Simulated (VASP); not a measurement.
Write the native input for VASP 6.6.1 that does the following.

```yaml
Task: single point
Functional: PBE
Potentials_or_basis: VASP PAW PBE potentials, release 64 (As, Se)
Cutoff: 500 eV
k_mesh: 5 × 5 × 2
Occupations: gaussian, width 0.2 eV
Spin: no spin polarisation
Dipole_correction: no
Further_INCAR_settings: ALGO = Normal; EDIFF = 1e-06; NBANDS = 22
```

The structure of As3Se2 lies in POSCAR:

```
As3Se2
1.0
    3.1808414492     -1.8363841898     -0.0010347902
    3.1808414492      1.8363841898     -0.0010347902
   -0.0292152695      0.0000000000     10.8600001906
As Se
3 2
Direct
    0.0000000000      0.0000000000      0.5000000000
    0.6663465388      0.6663465388      0.9371692308
    0.3336534612      0.3336534612      0.0628307692
    0.6659711755      0.6659711755      0.3553653124
    0.3340288245      0.3340288245      0.6446346876
```

The cell was generated, and may not be a known phase.

One way to write it, as run:

INCAR

```
SYSTEM = As3Se2
PREC = Accurate
ENCUT = 500
EDIFF = 1E-6
ISMEAR = 0
SIGMA = 0.2
LREAL = .FALSE.
LASPH = .TRUE.
NELM = 120
ALGO = Normal
ISIF = 2
LWAVE = .FALSE.
LCHARG = .FALSE.
GGA = PE
NBANDS = 22
GGA_COMPAT = .FALSE.
```

KPOINTS

```
regular mesh
0
G
  5 5 2
  0 0 0
```

Potentials or basis: VASP PAW PBE potentials, release 64 (As, Se).

Launch:

```console
$ cat potpaw_PBE.64/As/POTCAR potpaw_PBE.64/Se/POTCAR > POTCAR
$ mpirun -np 1 vasp_std > vasp.out
```

Results of the run:

```json
{"Pressure": "0.2 GPa", "Largest force": "0.048 eV/Å", "Band gap on the k mesh": "zero (an odd number of electrons rules out a gap without spin polarisation)"}
```

Caveat: the k points lie up to 0.40 Å⁻¹ apart, too coarse for converged energies and pressures of a metal; this functional lacks dispersion, which binds layers or chains, so the pressure and a relaxed spacing across them are unreliable; an odd number of electrons without spin polarisation forces a metal; a magnetic or distorted state may lie lower.

Run time: 36 s on 1 thread of Intel Xeon 8481C (shared host), peak memory 0.25 GiB.
